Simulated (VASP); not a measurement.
Here is a VASP 6.6.1 calculation.

The input INCAR:

```
  ALGO = Normal
  EDIFF = 1E-6
  ENCUT = 500
  GGA_COMPAT = F
  ISIF = 2
  ISMEAR = 0
  LASPH = T
  LCHARG = T
  LELF = T
  LREAL = F
  LVHAR = T
  LWAVE = F
  NBANDS = 21
  NELM = 120
  PREC = Accurate
  SIGMA = 0.1
```

Contents of KPOINTS:

```
k-points
0
Gamma
  9 5 36
```

Contents of POSCAR:

```
Ru
1.0
    4.0741617928      0.0000000000      0.0000000000
    0.0000000000      6.6367525889     -0.0290200909
    0.0000000000     -2.3743338005      0.9245572209
Ru
2
Direct
    0.2500000000      0.3247170575      0.3192377728
    0.7500000000      0.6752829425      0.6807622272
```

Potentials or basis: VASP PAW LDA potentials, release 64 (Ru_pv).

Launch:

```console
$ cat potpaw_LDA.64/Ru_pv/POTCAR > POTCAR
$ mpirun -np 1 vasp_std > vasp.out
```

Problem. Predict the pressure.

Solution. 28.6 GPa.

Problem. Estimate the largest force.

Solution. 0.013 eV/Å.

Problem. Estimate the band gap on the k mesh.

Solution. Zero (bands 14 and 15 overlap by 3.30 eV).

Forces in eV/Å, atoms in the order of the input:
```
Ru   0.000 -0.011 -0.007
Ru   0.000  0.011  0.007
```

Caveat: the stress differs along the axes, from 1 to 48 GPa.

Run time: the LDA single point behind this (2 atoms in its input) took 8.9 min on one MPI rank of Intel Xeon 8481C. The host was shared with other jobs.
